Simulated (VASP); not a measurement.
Write the native input for VASP 6.6.1 that does the following.

```
Task                   : single point
Functional             : PBE
Potentials or basis    : VASP PAW PBE potentials, release 64 (Co, O)
Cutoff                 : 520 eV
k mesh                 : 10 × 10 × 10
Occupations            : gaussian, width 0.05 eV
Spin                   : collinear spin, antiferromagnetic start
Starting moments       : [2.82, -2.82, 0.0, 0.0] μB
Hubbard terms          : Co d U = 3.3 eV
Dipole correction      : no
Further INCAR settings : ALGO = Normal; EDIFF = 1e-06; NBANDS = 27
```

The structure of CoO lies in POSCAR:

```
CoO
1.0
   -2.1591311726     -2.1591311726      4.3485576322
   -4.3485576322     -2.1591311726      2.1591311726
   -2.1591311726     -4.3485576322      2.1591311726
Co O
2 2
Direct
    0.0000000000      0.0000000000      0.0000000000
    0.5000000000      0.5000000000      0.5000000000
    1.2499999983     -0.7500000017     -0.7500000017
    1.7500000017     -0.2499999983     -0.2499999983
```

These files were run (other wordings do the same):

INCAR

```
PREC = Accurate
ENCUT = 520
EDIFF = 1E-6
ISMEAR = 0
SIGMA = 0.05
LREAL = False
LASPH = True
NELM = 150
ALGO = Normal
ISIF = 2
LWAVE = False
LCHARG = True
ISPIN = 2
MAGMOM = 2.82 -2.82 0 0
LORBIT = 11
LMAXMIX = 4
LDAU = True
LDAUTYPE = 2
LDAUL = 2 -1
LDAUU = 3.3 0
LDAUJ = 0 0
LDAUPRINT = 1
GGA = PE
LELF = True
LVHAR = True
NBANDS = 27
```

KPOINTS

```
regular mesh
0
Gamma
  10 10 10
```

Potentials or basis: VASP PAW PBE potentials, release 64 (Co, O).

Run with:

```sh
$ cat potpaw_PBE.64/Co/POTCAR potpaw_PBE.64/O/POTCAR > POTCAR
$ mpirun -np 1 vasp_std > vasp.out
```

Results of the run:

The pressure is -12.0 GPa and the band gap on the k mesh is zero (filled and empty bands overlap). The net moment is 0.00 μB per cell. The site moments are Co +2.67, -2.67; O +0.00 μB. The valence electrons inside the program's atomic spheres are Co 7.69; O 4.96.

Caveat: the cell stands under tension.

It took 11 min on 1 thread of Intel(R) Xeon(R) Platinum 8488C (Sapphire Rapids), on a shared host, peak memory 0.41 GiB.
